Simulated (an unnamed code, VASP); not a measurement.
## BeZn2Se3 in VASP and in the unnamed code

```
Be Zn Se
1.0
     3.92454    0.00000    0.00000
    -1.96227    3.39875    0.00000
     0.00000    0.00000    9.65453
Be Zn Se
1 2 3
Cartesian
  1.9623 1.1329 3.2311
  0.0000 0.0000 0.0919
  0.0000 2.2658 6.3688
  0.0000 2.2658 8.8310
  1.9623 1.1329 5.4608
  0.0000 0.0000 2.5664
```

Alike in both runs: functional PBE; k mesh 12 × 12 × 4; occupations gaussian, width 0.02 eV; collinear spin.

The unnamed code relaxed the structure, and its values are those at the end. VASP's run is a single point on that final structure, the one shown.

|  | VASP | unnamed code |
| --- | --- | --- |
| version | VASP 6.6.1 | unnamed code |
| potentials or method | VASP PAW PBE potentials, release 64 (Be, Zn, Se) | scalar-relativistic, plane waves, PAW |
| plane-wave cutoff (eV) | 600 | 420 |
| valence electrons in the cell | 44 | 74 |

```tsv
	VASP	unnamed code	unnamed code less VASP
gap on the k mesh at the Fermi level (eV)	1.76	1.75	-0.002
pressure (GPa)	0.2	0.0	-0.19
rms of the force components (eV/Å)	0.006	0.003	-0.0031
net moment per atom (μB)	0.00	0.00	0.000
```

With one functional, cell and mesh, what is left measures potentials, basis and numerics. VASP's potentials hold 44 valence electrons a cell and the unnamed code's 74, so a difference there can come from the potentials and not from the codes. The unnamed code's warnings: seeded moment not kept.

How long it took:

- unnamed code: 256 s of wall time on 1 thread of an Arm Neoverse V2, started by `dft run input.yaml --threads 1 --pin off --max-ram 2560MiB --backend cpu --events-out ev --progress --plain --runs-dir out`.

Each time is that of a single run on a shared host, so it is rough. The unnamed code's time covers its whole relaxation, of 3 steps. The unnamed code was a development build. These times show the scale of the cost.
